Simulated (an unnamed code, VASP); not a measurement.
**Be3ZnTe4: VASP beside the unnamed code**

```
Be Zn Te
1.0
     4.10576   -0.00045   -0.00080
    -0.00046    4.10583    0.00117
    -0.00070    0.00140   11.56789
Be Zn Te
3 1 4
Direct
  0.00006 0.99998 0.00000
  0.50025 0.49978 0.23944
  0.49988 0.50029 0.76056
  0.99966 0.99974 0.50000
  0.50014 0.99992 0.11956
  0.00025 0.49983 0.35738
  0.49978 0.00032 0.64262
  0.99998 0.50013 0.88045
```

Change from the starting cell: cell x1, atoms moved at random (sigma 0.15 Å) and cell strained at random (1.5 %), then relaxed without symmetry.

Alike in both runs: functional PBE; k mesh 4 × 4 × 1; occupations gaussian, width 0.1 eV; no spin polarisation.

The unnamed code relaxed the structure, and its values are those at the end. VASP's run is a single point on that final structure, the one shown.

|  | VASP | unnamed code |
| --- | --- | --- |
| version | VASP 6.6.1 | unnamed code |
| potentials or method | VASP PAW PBE potentials, release 64 (Be, Zn, Te) | scalar-relativistic, plane waves, PAW |
| plane-wave cutoff (eV) | 520 | 420 |
| valence electrons in the cell | 42 | 82 |

```tsv
	VASP	unnamed code	unnamed code less VASP
gap on the k mesh at the Fermi level (eV)	1.93	1.95	+0.011
least direct gap on the mesh (eV)	1.93	1.95	+0.011
pressure (GPa)	0.1	0.0	-0.12
```

VASP's potentials hold 42 valence electrons a cell and the unnamed code's 82, so a difference there can come from the potentials and not from the codes.

The k mesh is coarse, so the values compare programs but aren't converged. Spin-orbit coupling is off throughout.

How long it took:

|  | VASP | unnamed code |
| --- | --- | --- |
| wall time | not given | 7.6 s |
| run on | 1 core | 4 threads |
| processor | Intel Xeon Platinum 8259CL (Skylake/Cascade Lake) | Intel Xeon 6975P-C (Granite Rapids) |
| launch command | `mpirun -np 1 vasp_std > vasp.out` | `dft run input.yaml --threads 4 --pin off --max-ram 8192MiB --backend cpu --events-out ev --progress --plain --runs-dir out` |

Each time is that of a single run on a host shared with other jobs, which can slow it. The unnamed code's time covers its whole relaxation, of 6 steps. The unnamed code was a development build.
